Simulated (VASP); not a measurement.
A run of VASP 6.6.1 is set up as follows.

INCAR

```
SYSTEM = Ti8C5
ALGO = Normal ; EDIFF = 1E-7
ENCUT = 520 ; GGA = PS
ISIF = 2 ; ISMEAR = 0
LASPH = .True. ; LCHARG = .False.
LREAL = .False. ; LWAVE = .False.
NBANDS = 70 ; NELM = 100
PREC = Accurate ; SIGMA = 0.1
```

Contents of KPOINTS:

```
k-points
0
Gamma
  6 6 6
  0 0 0
```

File POSCAR:

```
Ti8C5
1.0
    3.0374171326      1.7536535991      4.9091826478
   -3.0374171326      1.7536535991      4.9091826478
    0.0000000000     -3.5073071983      4.9091826478
Ti C
8 5
Direct
    0.2497092248      0.7631112601      0.2497092248
    0.2497092248      0.2497092248      0.7631112601
    0.7631112601      0.2497092248      0.2497092248
    0.2368887399      0.7502907752      0.7502907752
    0.7502907752      0.2368887399      0.7502907752
    0.7502907752      0.7502907752      0.2368887399
    0.2447148974      0.2447148974      0.2447148974
    0.7552851026      0.7552851026      0.7552851026
    0.0000000000      0.0000000000      0.5000000000
    0.5000000000      0.0000000000      0.0000000000
    0.0000000000      0.5000000000      0.0000000000
    0.5000000000      0.5000000000      0.5000000000
    0.0000000000      0.0000000000      0.0000000000
```

Potentials or basis: VASP PAW PBE potentials, release 64 (Ti_sv, C).

Command:

```sh
$ cat potpaw_PBE.64/Ti_sv/POTCAR potpaw_PBE.64/C/POTCAR > POTCAR
$ mpirun -np 1 vasp_std > vasp.out
```

Question: What does it give for the band gap on the k mesh?

Answer: Zero (bands 58 and 59 overlap by 0.06 eV).

Question: Estimate the largest force.

Answer: 0.025 eV/Å.

Question: Estimate the pressure.

Answer: 0.2 GPa.

Forces on the atoms (eV/Å):
```
Ti   0.010 -0.006 -0.017
Ti   0.000  0.011 -0.017
Ti  -0.010 -0.006 -0.017
Ti   0.010  0.006  0.017
Ti  -0.010  0.006  0.017
Ti   0.000 -0.011  0.017
Ti   0.000  0.000  0.025
Ti   0.000  0.000 -0.025
C    0.000  0.000  0.000
C    0.000  0.000  0.000
C    0.000  0.000  0.000
C    0.000  0.000  0.000
C    0.000  0.000  0.000
```

Caveat: the PAW data sets were made with another functional, which shifts forces and pressure a little.

Run time: the PBEsol single point behind this (13 atoms in its input) needed 7.7 min on one MPI rank of Intel Xeon 6975P-C (Granite Rapids). The host was shared with other jobs, which can slow a run.
